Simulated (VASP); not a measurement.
# HfSnS4 (an interface model) in VASP: single point with PBE+D4

Aim: the single point of HfSnS4 (an interface model) with PBE+D4.

Everything below comes from runs of VASP 6.6.1. Logs are shortened: lines on timing, memory, paths and dates and some standing lists are left out, and cuts for length are marked.

## 1. The cell of the first run

The cell holds layers of an interface, 6 atoms: a = 3.643 Å, b = 3.643 Å, c = 24.040 Å, α = 90.00°, β = 90.00°, γ = 120.00°.

## 2. Single point, PBE+D4

Input file INCAR:

```
ALGO = Normal
DIPOL = 0.5 0.5 0.501
EDIFF = 1E-6
ENCUT = 400
GGA = PE
GGA_COMPAT = F
IDIPOL = 3
ISIF = 2
ISMEAR = 0
IVDW = 13
LASPH = T
LCHARG = F
LDIPOL = T
LREAL = F
LWAVE = F
NBANDS = 33
NELM = 120
NELMDL = -8
PREC = Accurate
SIGMA = 0.04
```

Input file KPOINTS:

```
k-points
0
Gamma
  12 12 1
```

Input file POSCAR:

```
HfSnS4
1.0
    3.6429136821      0.0000000000      0.0000000000
   -1.8214568411      3.1548557925      0.0000000000
    0.0000000000      0.0000000000     24.0400000000
S Sn Hf
4 1 1
Direct
    0.3333333333      0.6666666667      0.3166608052
    0.6666666667      0.3333333333      0.4404622500
    0.0000000000      0.0000000000      0.5630940150
    0.6666666667      0.3333333333      0.6830989616
    0.0000000000      0.0000000000      0.3785981993
    0.3333333333      0.6666666667      0.6230774495
```

Potentials or basis: VASP PAW PBE potentials, release 64 (S, Sn_d, Hf_pv).

On the command line:

```sh
$ cat potpaw_PBE.64/S/POTCAR potpaw_PBE.64/Sn_d/POTCAR potpaw_PBE.64/Hf_pv/POTCAR > POTCAR
$ mpirun -np 1 vasp_std > vasp.out
```

OUTCAR:

```text
EDIFF = 1E-6
   ENCUT = 400
   GGA = PE
   ISIF = 2
   ISMEAR = 0
   IVDW = 13
   LASPH = T
   LREAL = F
   NELM = 120
   NELMDL = -8
   PREC = Accurate

 ion  position               nearest neighbor table
   1  0.333  0.667  0.317-   5 2.58   5 2.58   5 2.58
   2  0.667  0.333  0.440-   5 2.58   5 2.58   5 2.58
   3  0.000  0.000  0.563-   6 2.55   6 2.55   6 2.55
   4  0.667  0.333  0.683-   6 2.55   6 2.55   6 2.55
   5  0.000  0.000  0.379-   2 2.58   2 2.58   2 2.58   1 2.58   1 2.58   1 2.58
   6  0.333  0.667  0.623-   3 2.55   3 2.55   3 2.55   4 2.55   4 2.55   4 2.55

  LATTYP: Found a hexagonal cell.
 ALAT       =     3.6429136821
 C/A-ratio  =     6.5991132642

  Lattice vectors:

 A1 = (   3.6429136821,   0.0000000000,   0.0000000000)
 A2 = (  -1.8214568411,   3.1548557925,   0.0000000000)
 A3 = (   0.0000000000,   0.0000000000,  24.0400000000)

Analysis of symmetry for initial positions (statically):
=====================================================================
 Subroutine PRICEL returns:
 Original cell was already a primitive cell.

 Routine SETGRP: Setting up the symmetry group for a
 hexagonal supercell.

 Subroutine GETGRP returns: Found  6 space group operations
 (whereof  6 operations were pure point group operations)
 out of a pool of 24 trial point group operations.

The static configuration has the point symmetry C_3v.

Analysis of symmetry for dynamics (positions and initial velocities):
=====================================================================
 Subroutine PRICEL returns:
 Original cell was already a primitive cell.

 Routine SETGRP: Setting up the symmetry group for a
 hexagonal supercell.

 Subroutine GETGRP returns: Found  6 space group operations
 (whereof  6 operations were pure point group operations)
 out of a pool of 24 trial point group operations.

The dynamic configuration has the point symmetry C_3v.

 Subroutine INISYM returns: Found  6 space group operations
 (whereof  6 operations are pure point group operations),
 and found     1 'primitive' translations

----------------------------------------------------------------------------------------

                                     Primitive cell

  volume of cell :     276.2885

  direct lattice vectors                    reciprocal lattice vectors
     3.642913682  0.000000000  0.000000000     0.274505543  0.158485849  0.000000000
    -1.821456841  3.154855792  0.000000000     0.000000000  0.316971699  0.000000000
     0.000000000  0.000000000 24.040000000     0.000000000  0.000000000  0.041597338

  length of vectors
     3.642913682  3.642913682 24.040000000     0.316971699  0.316971699  0.041597338

  position of ions in fractional coordinates (direct lattice)
     0.333333333  0.666666667  0.316660805
     0.666666667  0.333333333  0.440462250
     0.000000000  0.000000000  0.563094015
     0.666666667  0.333333333  0.683098962
     0.000000000  0.000000000  0.378598199
     0.333333333  0.666666667  0.623077450

  ion indices of the primitive-cell ions
   primitive index   ion index
                 1           1
                 2           2
                 3           3
                 4           4
                 5           5
                 6           6

----------------------------------------------------------------------------------------

 KPOINTS: k-points

Automatic generation of k-mesh.
 Grid dimensions read from file:
 generate k-points for:   12   12    1

 Generating k-lattice:

  Cartesian coordinates                     Fractional coordinates (reciprocal lattice)
     0.022875462  0.013207154  0.000000000     0.083333333 -0.000000000  0.000000000
     0.000000000  0.026414308  0.000000000     0.000000000  0.083333333  0.000000000
     0.000000000  0.000000000  0.041597338     0.000000000  0.000000000  1.000000000

  Length of vectors
     0.026414308  0.026414308  0.041597338

  Shift w.r.t. Gamma in fractional coordinates (k-lattice)
     0.000000000  0.000000000  0.000000000

 Subroutine IBZKPT returns following result:
 ===========================================

 Found     19 irreducible k-points:

 Following reciprocal coordinates:
            Coordinates               Weight
  0.000000  0.000000  0.000000      1.000000
  0.083333  0.000000  0.000000      6.000000
  0.166667  0.000000  0.000000      6.000000
  0.250000  0.000000  0.000000      6.000000
  0.333333 -0.000000  0.000000      6.000000
  0.416667  0.000000  0.000000      6.000000
[... 11 lines left out ...]
  0.333333  0.250000  0.000000     12.000000
  0.333333  0.333333  0.000000      2.000000
   k-points           NKPTS =     19   k-points in BZ     NKDIM =     19   number of bands    NBANDS=     33
   number of dos      NEDOS =    301   number of ions     NIONS =      6
   total plane-waves  NPLWV =  92160
   dimension x,y,z NGX =    24 NGY =   24 NGZ =  160
   dimension x,y,z NGXF=    48 NGYF=   48 NGZF=  320
   ions per type =               4   1   1
   NGX,Y,Z   is equivalent  to a cutoff of  10.95, 10.95, 11.06 a.u.
   NGXF,Y,Z  is equivalent  to a cutoff of  21.91, 21.91, 22.13 a.u.
 SYSTEM =  unknown system
   PREC   = accura    normal or accurate (medium, high low for compatibility)
   ISTART =      0    job   : 0-new  1-cont  2-samecut
   ICHARG =      2    charge: 1-file 2-atom 10-const
   ISPIN  =      1    spin polarized calculation?
   LNONCOLLINEAR =      F non collinear calculations
   LSORBIT =      F    spin-orbit coupling
   LASPH  =      T    aspherical Exc in radial PAW
   ENCUT  =  400.0 eV  29.40 Ry    5.42 a.u.   5.94  5.94 39.20*2*pi/ulx,y,z
   NELM   =    120;   NELMIN=  2; NELMDL= -8     # of ELM steps
   EDIFF  = 0.1E-05   stopping-criterion for ELM
   LREAL  =      F    real-space projection
[... 7 lines left out ...]
   TEBEG  =    0.0;   TEEND  =   0.0 temperature during run
   PSTRESS=    0.0 pullay stress
   NELECT =      48.0000    total number of electrons
   NUPDOWN=      -1.0000    fix difference up-down
   EMIN   =  10.00;   EMAX   =-10.00  energy-range for DOS
   EFERMI =   0.00;   METHOD = LEGACY
   ISMEAR =     0;   SIGMA  =   0.04  broadening in eV -4-tet -1-fermi 0-gaus
   EFERMI_NEDOS =   21; number of points for ismear=-14 and -15
   IALGO  =     38    algorithm
   IMIX   =      4    mixing-type and parameters
     AMIX     =   0.40;   BMIX     =  1.00
     AMIX_MAG =   1.60;   BMIX_MAG =  1.00
  volume/ion in A,a.u.               =      46.05       310.75
  Fermi-wavevector in a.u.,A,eV,Ry     =   0.913484  1.726235 11.353423  0.834453
  Thomas-Fermi vector in A             =   2.038001
   LORBIT       =      0    0 simple, 1 ext, 2 COOP (PROOUT), +10 PAW based schemes
   GGA     = PE    functional components
   LHFCALC =     F    Hartree Fock is set to
   AEXX    =    0.0000 exact exchange contribution
   IVDW    =    13    specifies the selected vdW correction
   LEPSILON=     F    determine dielectric tensor
   LRPA    =     F    only Hartree local field effects (RPA)
 non-spin polarized calculation
 Gauss-broadening in eV      SIGMA  =   0.04
  energy-cutoff  :      400.00
  volume of cell :      276.29
 maximum number of plane-waves:      5070
 NGX is ok and might be reduce to    24
   NGX = 11   NGY = 11   NGZ = 79

 dipolmoment           0.000000      0.000000     -0.000003 electrons x Angstroem

 number of electron      48.0000005 magnetization

 dipolmoment           0.000000      0.000000      0.000089 electrons x Angstroem

 Free energy of the ion-electron system (eV)
  ---------------------------------------------------
  ext. energy  EPLUGINS =         0.00000000
  ---------------------------------------------------
  free energy    TOTEN  =       -36.07919988 eV

  energy without entropy =      -36.07919988  energy(sigma->0) =      -36.07919988

 E-fermi :  -1.1628     XC(G=0):  -5.1243

 val. band max:       -1.3338494929   @ k =   0.0000   0.0000   0.0000
 cond. band min:      -0.0624056405   @ k =   0.5000   0.0000   0.0000
 fundamental gap:      1.2714438523
 Fermi energy:        -1.1628123661

 k-point     1 :       0.0000    0.0000    0.0000
  band No.  band energies     occupation
      1     -31.9695      2.00000
      2     -31.8579      2.00000
      3     -31.8579      2.00000
      4     -22.4229      2.00000
      5     -22.4229      2.00000
      6     -22.3777      2.00000
[... 25 lines left out ...]
     32       4.2910      0.00000
     33       4.4132      0.00000

 k-point     2 :       0.0833    0.0000    0.0000
  band No.  band energies     occupation
      1     -31.9671      2.00000
      2     -31.8705      2.00000
      3     -31.8608      2.00000
      4     -22.4269      2.00000
      5     -22.4184      2.00000
      6     -22.3745      2.00000
[... 25 lines left out ...]
     32       4.0465      0.00000
     33       4.5232      0.00000

 k-point     3 :       0.1667    0.0000    0.0000
  band No.  band energies     occupation
      1     -31.9606      2.00000
      2     -31.9046      2.00000
      3     -31.8685      2.00000
      4     -22.4394      2.00000
      5     -22.4072      2.00000
      6     -22.3679      2.00000
[... 25 lines left out ...]
     32       4.2955      0.00000
     33       4.4755      0.00000

 k-point     4 :       0.2500    0.0000    0.0000
  band No.  band energies     occupation
      1     -31.9543      2.00000
      2     -31.9481      2.00000
      3     -31.8790      2.00000
      4     -22.4584      2.00000
      5     -22.3954      2.00000
      6     -22.3751      2.00000
[... 493 lines left out ...]
     32       5.3716      0.00000
     33       5.5420      0.00000

 k-point    18 :       0.3333    0.2500    0.0000
  band No.  band energies     occupation
      1     -32.0081      2.00000
      2     -31.9549      2.00000
      3     -31.9301      2.00000
      4     -22.4626      2.00000
      5     -22.4221      2.00000
      6     -22.3675      2.00000
[... 25 lines left out ...]
     32       5.2785      0.00000
     33       5.6427      0.00000

 k-point    19 :       0.3333    0.3333    0.0000
  band No.  band energies     occupation
      1     -31.9853      2.00000
      2     -31.9852      2.00000
      3     -31.9290      2.00000
      4     -22.4431      2.00000
      5     -22.4427      2.00000
      6     -22.3537      2.00000
[... 25 lines left out ...]
     32       5.0379      0.00000
     33       5.9807      0.00000

------------------------ aborting loop because EDIFF is reached ----------------------------------------

 vacuum level on the upper side and lower side of the slab       (xc-potential included)        -0.178        -0.195

  DFT-D4 for vdW energy calculation

  Edisp (eV):   -1.63057

  FORCE on cell =-STRESS in cart. coord.  units (eV):
  Direction    XX          YY          ZZ          XY          YZ          ZX
  --------------------------------------------------------------------------------------
  -------------------------------------------------------------------------------------
  Total      -0.39348    -0.39348    -0.25975     0.00000     0.00000     0.00000
  in kB      -2.28177    -2.28177    -1.50626     0.00000     0.00000     0.00000
  external pressure =       -2.02 kB  Pullay stress =        0.00 kB

 VOLUME and BASIS-vectors are now :
 -----------------------------------------------------------------------------
  energy-cutoff  :      400.00
  volume of cell :      276.29
      direct lattice vectors                 reciprocal lattice vectors
     3.642913682  0.000000000  0.000000000     0.274505543  0.158485849  0.000000000
    -1.821456841  3.154855792  0.000000000     0.000000000  0.316971699  0.000000000
     0.000000000  0.000000000 24.040000000     0.000000000  0.000000000  0.041597338

 POSITION                                       TOTAL-FORCE (eV/Angst)
 -----------------------------------------------------------------------------------
     -0.00000      2.10324      7.61253         0.000000      0.000000      0.009323
      1.82146      1.05162     10.58871         0.000000      0.000000     -0.012560
      0.00000      0.00000     13.53678        -0.000000      0.000000      0.068914
      1.82146      1.05162     16.42170        -0.000000     -0.000000     -0.065236
      0.00000      0.00000      9.10150         0.000000      0.000000     -0.002999
     -0.00000      2.10324     14.97878         0.000000      0.000000      0.002558
 -----------------------------------------------------------------------------------
    total drift:                               -0.000000     -0.000000     -0.000447

  FREE ENERGIE OF THE ION-ELECTRON SYSTEM (eV)
  ---------------------------------------------------
  free  energy   TOTEN  =       -37.7097712248 eV

  energy  without entropy=      -37.7097712248  energy(sigma->0) =      -37.70977122

 vacuum level on the upper side and lower side of the slab         4.970         4.954
```

It took 3.2 min on 1 thread of Intel Xeon 8481C, shared host; peak memory 0.35 GiB.

What came out:

```yaml
Free_energy: -37.7098 eV
Largest_force: 0.069 eV/Å
Band_gap_on_the_k_mesh: 1.27 eV (least direct gap 1.84 eV)
Dispersion_energy_per_atom: -0.272 eV
```

Forces on the atoms (eV/Å):
```
S    0.000  0.000  0.009
S    0.000  0.000 -0.013
S    0.000  0.000  0.069
S    0.000  0.000 -0.065
Sn   0.000  0.000 -0.003
Hf   0.000  0.000  0.003
```

Caveat: spin-orbit coupling is left out, which moves the levels of the heavy elements.
